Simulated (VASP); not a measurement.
# MgO: elastic constants with PBE

MgO:

```
CELL_PARAMETERS angstrom
0.00000 2.12685 2.12685
2.12685 0.00000 2.12685
2.12685 2.12685 0.00000
ATOMIC_POSITIONS crystal
Mg 0.00000 0.00000 0.00000
O 0.50000 0.50000 0.50000
```

```yaml
Program: VASP 6.6.1
Task: elastic constants
Functional: PBE
Potentials_or_basis: VASP PAW PBE potentials, release 64 (Mg, O)
Cutoff: 600 eV
k_mesh: 10 × 10 × 10
Occupations: gaussian, width 0.01 eV
Spin: no spin polarisation
Dipole_correction: no
Ions_in_elastic_constants: relaxed
Further_INCAR_settings: ALGO = Normal; EDIFF = 1e-08; NBANDS = 11; IBRION = 6; POTIM = 0.015; NSW = 1; ISIF = 3
```

The elastic constants C11, C12, C44 are 267, 89, 142 GPa, the voigt bulk modulus is 148 GPa and the highest phonon frequency at Γ, LO-TO splitting left out is 368 cm⁻¹.

Phonon frequencies in cm⁻¹ (negative: imaginary):
| q point | frequencies |
| --- | --- |
| (0.000, 0.000, 0.000) | 0 0 0 368 368 368 |

Elastic tensor in Voigt notation (GPa, in the Cartesian axes of the cell as first typed):
```
267  89  89   0   0   0
 89 267  89   0   0   0
 89  89 267   0   0   0
  0   0   0 142   0   0
  0   0   0   0 142   0
  0   0   0   0   0 142
```

Clamped-ion elastic tensor (GPa):
```
267  89  89   0   0   0
 89 267  89   0   0   0
 89  89 267   0   0   0
  0   0   0 142   0   0
  0   0   0   0 142   0
  0   0   0   0   0 142
```

Note on the elastic constants: the cell is under a tension of 0.96 GPa (a pressure of −0.96 GPa), the mean of the first three numbers on OUTCAR's first "in kB" line. By convention, VASP's IBRION = 6 tables give the curvature of the energy in logarithmic strain, while the moduli and stability follow from the slopes of stress against strain. In a stressed cell the two differ by the pressure in the nine constants of the upper-left block (C11, C12, …, C33). So 0.96 GPa was taken from those nine, and the others, such as C44, are unchanged.

It took 7 min on 1 thread of Intel Xeon 8259CL (shared host), peak memory 0.26 GiB.
